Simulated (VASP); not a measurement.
# PrSi3 (Pm-3m) in VASP: single point with PBEsol

Aim: the single point of PrSi3 with PBEsol.

Everything below comes from runs of VASP 6.6.1. Logs are shortened: lines on timing, memory, paths and dates and some standing lists are left out, and cuts for length are marked.

### Step 1. The cell of the first run

The structure is cubic, space group Pm-3m (No. 221). Conventional cell: a = 4.061 Å, b = 4.061 Å, c = 4.061 Å, α = 90.00°, β = 90.00°, γ = 90.00°. Pr (site symmetry m-3m) has 12 Si at 2.87 Å within 3.8 Å. Si (site symmetry 4/mmm) has 4 Pr at 2.87 Å and 8 Si at 2.87 Å within 3.8 Å.

### Step 2. Single point, PBEsol, collinear spin, ferromagnetic start

Input file INCAR:

```
PREC     = Accurate       # precision mode
ENCUT    = 520            # plane-wave cutoff, eV
EDIFF    = 1E-6           # SCF threshold, eV
ISMEAR   = 0              # smearing method
SIGMA    = 0.05           # smearing width, eV
LREAL    = F              # projectors in reciprocal space
LASPH    = T              # aspherical terms in the spheres
NELM     = 150            # most SCF steps
ALGO     = Normal         # electronic algorithm
ISIF     = 2              # what is computed and relaxed
LWAVE    = F              # write WAVECAR
LCHARG   = F              # write CHGCAR
ISPIN    = 2              # spin polarisation
MAGMOM   = 1.36 0 0 0     # initial moments
LORBIT   = 11             # projections on sites
LMAXMIX  = 6              # l up to which the mixer works
GGA      = PS             # functional
NBANDS   = 24             # bands
```

Input file KPOINTS:

```
Automatic mesh
0
Gamma
  8 8 8
```

Input file POSCAR:

```
PrSi3
1.0
    4.0610458584      0.0000000000      0.0000000000
    0.0000000000      4.0610458584      0.0000000000
    0.0000000000      0.0000000000      4.0610458584
Pr Si
1 3
Direct
    0.0000000000      0.0000000000      0.0000000000
    0.0000000000      0.5000000000      0.5000000000
    0.5000000000      0.5000000000      0.0000000000
    0.5000000000      0.0000000000      0.5000000000
```

Potentials or basis: VASP PAW PBE potentials, release 64 (Pr, Si).

Command:

```console
> cat potpaw_PBE.64/Pr/POTCAR potpaw_PBE.64/Si/POTCAR > POTCAR
> mpirun -np 1 vasp_std > vasp.out
```

OUTCAR:

```text
PREC = Accurate
   ENCUT = 520
   EDIFF = 1E-6
   ISMEAR = 0
   LREAL = F
   LASPH = T
   NELM = 150
   ISIF = 2
   ISPIN = 2
   LORBIT = 11
   GGA = PS

 ion  position               nearest neighbor table
   1  0.000  0.000  0.000-   2 2.87   3 2.87   4 2.87   2 2.87   4 2.87   2 2.87   3 2.87   2 2.87
                             3 2.87   4 2.87   4 2.87   3 2.87
   2  0.000  0.500  0.500-   1 2.87   3 2.87   4 2.87   1 2.87   3 2.87   1 2.87   4 2.87   1 2.87
                             3 2.87   4 2.87   3 2.87   4 2.87
   3  0.500  0.500  0.000-   1 2.87   2 2.87   4 2.87   2 2.87   4 2.87   1 2.87   4 2.87   4 2.87
                             1 2.87   2 2.87   2 2.87   1 2.87
   4  0.500  0.000  0.500-   1 2.87   2 2.87   3 2.87   1 2.87   3 2.87   2 2.87   3 2.87   3 2.87
                             1 2.87   2 2.87   1 2.87   2 2.87

  LATTYP: Found a simple cubic cell.
 ALAT       =     4.0610458584

  Lattice vectors:

 A1 = (   4.0610458584,   0.0000000000,   0.0000000000)
 A2 = (   0.0000000000,   4.0610458584,   0.0000000000)
 A3 = (   0.0000000000,   0.0000000000,   4.0610458584)

Analysis of symmetry for initial positions (statically):
=====================================================================
 Subroutine PRICEL returns:
 Original cell was already a primitive cell.

 Routine SETGRP: Setting up the symmetry group for a
 simple cubic supercell.

 Subroutine GETGRP returns: Found 48 space group operations
 (whereof 48 operations were pure point group operations)
 out of a pool of 48 trial point group operations.

The static configuration has the point symmetry O_h .

Analysis of symmetry for dynamics (positions and initial velocities):
=====================================================================
 Subroutine PRICEL returns:
 Original cell was already a primitive cell.

 Routine SETGRP: Setting up the symmetry group for a
 simple cubic supercell.

 Subroutine GETGRP returns: Found 48 space group operations
 (whereof 48 operations were pure point group operations)
 out of a pool of 48 trial point group operations.

The dynamic configuration has the point symmetry O_h .

Analysis of structural, dynamic, and magnetic symmetry:
=====================================================================
 Subroutine PRICEL returns:
 Original cell was already a primitive cell.

 Routine SETGRP: Setting up the symmetry group for a
 simple cubic supercell.

 Subroutine GETGRP returns: Found 48 space group operations
 (whereof 48 operations were pure point group operations)
 out of a pool of 48 trial point group operations.

The overall configuration has the point symmetry O_h .

 Subroutine INISYM returns: Found 48 space group operations
 (whereof 48 operations are pure point group operations),
 and found     1 'primitive' translations

----------------------------------------------------------------------------------------

                                     Primitive cell

  volume of cell :      66.9751

  direct lattice vectors                    reciprocal lattice vectors
     4.061045858  0.000000000  0.000000000     0.246241987  0.000000000  0.000000000
     0.000000000  4.061045858  0.000000000     0.000000000  0.246241987  0.000000000
     0.000000000  0.000000000  4.061045858     0.000000000  0.000000000  0.246241987

  length of vectors
     4.061045858  4.061045858  4.061045858     0.246241987  0.246241987  0.246241987

  position of ions in fractional coordinates (direct lattice)
     0.000000000  0.000000000  0.000000000
     0.000000000  0.500000000  0.500000000
     0.500000000  0.500000000  0.000000000
     0.500000000  0.000000000  0.500000000

  ion indices of the primitive-cell ions
   primitive index   ion index
                 1           1
                 2           2
                 3           3
                 4           4

----------------------------------------------------------------------------------------

 KPOINTS: Automatic mesh

Automatic generation of k-mesh.
 Grid dimensions read from file:
 generate k-points for:    8    8    8

 Generating k-lattice:

  Cartesian coordinates                     Fractional coordinates (reciprocal lattice)
     0.030780248  0.000000000  0.000000000     0.125000000  0.000000000  0.000000000
     0.000000000  0.030780248  0.000000000     0.000000000  0.125000000  0.000000000
     0.000000000  0.000000000  0.030780248     0.000000000  0.000000000  0.125000000

  Length of vectors
     0.030780248  0.030780248  0.030780248

  Shift w.r.t. Gamma in fractional coordinates (k-lattice)
     0.000000000  0.000000000  0.000000000

 Subroutine IBZKPT returns following result:
 ===========================================

 Found     35 irreducible k-points:

 Following reciprocal coordinates:
            Coordinates               Weight
  0.000000  0.000000  0.000000      1.000000
  0.125000  0.000000  0.000000      6.000000
  0.250000  0.000000  0.000000      6.000000
  0.375000  0.000000  0.000000      6.000000
  0.500000  0.000000  0.000000      3.000000
  0.125000  0.125000  0.000000     12.000000
[... 16 lines left out ...]
  0.375000  0.375000  0.125000     24.000000
  0.500000  0.375000  0.125000     24.000000
 [... further k-points ...]
   k-points           NKPTS =     35   k-points in BZ     NKDIM =     35   number of bands    NBANDS=     24
   number of dos      NEDOS =    301   number of ions     NIONS =      4
   total plane-waves  NPLWV =  27000
   dimension x,y,z NGX =    30 NGY =   30 NGZ =   30
   dimension x,y,z NGXF=    60 NGYF=   60 NGZF=   60
   ions per type =               1   3
   NGX,Y,Z   is equivalent  to a cutoff of  12.28, 12.28, 12.28 a.u.
   NGXF,Y,Z  is equivalent  to a cutoff of  24.56, 24.56, 24.56 a.u.
 SYSTEM =  unknown system
   PREC   = accura    normal or accurate (medium, high low for compatibility)
   ISTART =      0    job   : 0-new  1-cont  2-samecut
   ICHARG =      2    charge: 1-file 2-atom 10-const
   ISPIN  =      2    spin polarized calculation?
   LNONCOLLINEAR =      F non collinear calculations
   LSORBIT =      F    spin-orbit coupling
   LASPH  =      T    aspherical Exc in radial PAW
   ENCUT  =  520.0 eV  38.22 Ry    6.18 a.u.   7.55  7.55  7.55*2*pi/ulx,y,z
   NELM   =    150;   NELMIN=  2; NELMDL= -5     # of ELM steps
   EDIFF  = 0.1E-05   stopping-criterion for ELM
   LREAL  =      F    real-space projection
   EDIFFG = 0.1E-04   stopping-criterion for IOM
   NSW    =      0    number of steps for IOM
   IBRION =     -1    ionic relax: 0-MD 1-quasi-New 2-CG
   NFREE  =      0    steps in history (QN), initial steepest desc. (CG)
   ISIF   =      2    stress and relaxation
   ISYM   =      2    0-nonsym 1-usesym 2-fastsym
   POTIM  = 0.5000    time-step for ionic-motion
   TEBEG  =    0.0;   TEEND  =   0.0 temperature during run
   PSTRESS=    0.0 pullay stress
   NELECT =      25.0000    total number of electrons
   NUPDOWN=      -1.0000    fix difference up-down
   EMIN   =  10.00;   EMAX   =-10.00  energy-range for DOS
   EFERMI =   0.00;   METHOD = LEGACY
   ISMEAR =     0;   SIGMA  =   0.05  broadening in eV -4-tet -1-fermi 0-gaus
   EFERMI_NEDOS =   21; number of points for ismear=-14 and -15
   IALGO  =     38    algorithm
   IMIX   =      4    mixing-type and parameters
     AMIX     =   0.40;   BMIX     =  1.00
     AMIX_MAG =   1.60;   BMIX_MAG =  1.00
  volume/ion in A,a.u.               =      16.74       112.99
  Fermi-wavevector in a.u.,A,eV,Ry     =   1.178737  2.227490 18.904221  1.389421
  Thomas-Fermi vector in A             =   2.315061
   LORBIT       =     11    0 simple, 1 ext, 2 COOP (PROOUT), +10 PAW based schemes
   GGA     = PS    functional components
   LHFCALC =     F    Hartree Fock is set to
   AEXX    =    0.0000 exact exchange contribution
   IVDW    =     0    specifies the selected vdW correction
   LEPSILON=     F    determine dielectric tensor
   LRPA    =     F    only Hartree local field effects (RPA)
 spin polarized calculation
 Gauss-broadening in eV      SIGMA  =   0.05
  energy-cutoff  :      520.00
  volume of cell :       66.98
 maximum number of plane-waves:      1856
   NGX = 15   NGY = 15   NGZ = 15

 number of electron      25.0000003 magnetization       0.0027509

 number of electron      25.0000003 magnetization      -0.0041069

 Free energy of the ion-electron system (eV)
  ---------------------------------------------------
  ext. energy  EPLUGINS =         0.00000000
  ---------------------------------------------------
  free energy    TOTEN  =       -25.15533756 eV

  energy without entropy =      -25.15153220  energy(sigma->0) =      -25.15343488

 E-fermi :   9.4051     XC(G=0): -11.5016

 val. band max:        9.4016813236   @ k =   0.5000   0.5000   0.1250
 cond. band min:       9.4369680257   @ k =   0.5000   0.1250   0.1250
 fundamental gap:      0.0352867021
 Fermi energy:         9.4050852316

 spin component 1

 k-point     1 :       0.0000    0.0000    0.0000
  band No.  band energies     occupation
      1     -25.7562      1.00000
      2      -7.9425      1.00000
      3      -7.9425      1.00000
      4      -7.9425      1.00000
      5      -2.2717      1.00000
      6       4.0165      1.00000
[... 637 lines left out ...]
     23      14.3324      0.00000
     24      14.7217      0.00000

 [... further k-points ...]

 spin component 2

 k-point     1 :       0.0000    0.0000    0.0000
  band No.  band energies     occupation
      1     -25.7584      1.00000
      2      -7.9439      1.00000
      3      -7.9439      1.00000
      4      -7.9439      1.00000
      5      -2.2716      1.00000
      6       4.0166      1.00000
[... 637 lines left out ...]
     23      14.3320      0.00000
     24      14.7216      0.00000

 [... further k-points ...]
[... 5 lines left out ...]
  --------------------------------------------------------------------------------------
  -------------------------------------------------------------------------------------
  Total       -0.2679430     -0.2679430     -0.2679430      0.0000000      0.0000000      0.0000000
  in kB       -6.4097247     -6.4097247     -6.4097247      0.0000000      0.0000000      0.0000000
  external PRESSURE =      -6.4097247 kB  Pullay stress =       0.0000000 kB

 VOLUME and BASIS-vectors are now :
 -----------------------------------------------------------------------------
  energy-cutoff  :      520.00
  volume of cell :       66.98
      direct lattice vectors                 reciprocal lattice vectors
     4.061045858  0.000000000  0.000000000     0.246241987  0.000000000  0.000000000
     0.000000000  4.061045858  0.000000000     0.000000000  0.246241987  0.000000000
     0.000000000  0.000000000  4.061045858     0.000000000  0.000000000  0.246241987

 POSITION                                       TOTAL-FORCE (eV/Angst)
 -----------------------------------------------------------------------------------
      0.00000      0.00000      0.00000         0.000000      0.000000      0.000000
      0.00000      2.03052      2.03052         0.000000      0.000000      0.000000
      2.03052      2.03052      0.00000         0.000000      0.000000      0.000000
      2.03052      0.00000      2.03052         0.000000      0.000000      0.000000
 -----------------------------------------------------------------------------------
    total drift:                                0.000000     -0.000000      0.000000

  FREE ENERGIE OF THE ION-ELECTRON SYSTEM (eV)
  ---------------------------------------------------
  free  energy   TOTEN  =       -25.1553375602 eV

  energy  without entropy=      -25.1515322002  energy(sigma->0) =      -25.15343488

 total charge

# of ion       s       p       d       f       tot
--------------------------------------------------
    1        1.943   5.312   0.825   2.016  10.095
    2        0.811   0.785   0.000   0.000   1.596
    3        0.811   0.785   0.000   0.000   1.596
    4        0.811   0.785   0.000   0.000   1.596
--------------------------------------------------
tot          4.377   7.667   0.825   2.016  14.884

 magnetization (x)

# of ion       s       p       d       f       tot
--------------------------------------------------
    1        0.000   0.000   0.000  -0.004  -0.004
    2        0.000   0.000   0.000   0.000   0.000
    3        0.000   0.000   0.000   0.000   0.000
    4        0.000   0.000   0.000   0.000   0.000
--------------------------------------------------
tot          0.000   0.000   0.000  -0.004  -0.004
```

Run time: 2.5 min. Hardware: 1 thread of Intel Xeon Platinum 8488C (Sapphire Rapids), shared host; peak memory 0.25 GiB.

What came out:

```yaml
Free_energy: -25.1553 eV
Pressure: -0.6 GPa
Net_moment: 0.00 μB per cell
Valence_electrons_inside_the_program's_atomic_spheres: Pr 10.10; Si 1.60
```

Caveat: the magnetic or orbital state may not be the lowest; the PAW data sets were made with another functional, which shifts forces and pressure a little; spin-orbit coupling is left out, which moves the levels of the heavy elements; without U or exact exchange the f levels are misplaced, which can close gaps and shift moments and volumes. The state reached can hang on the start; a lower one may exist.
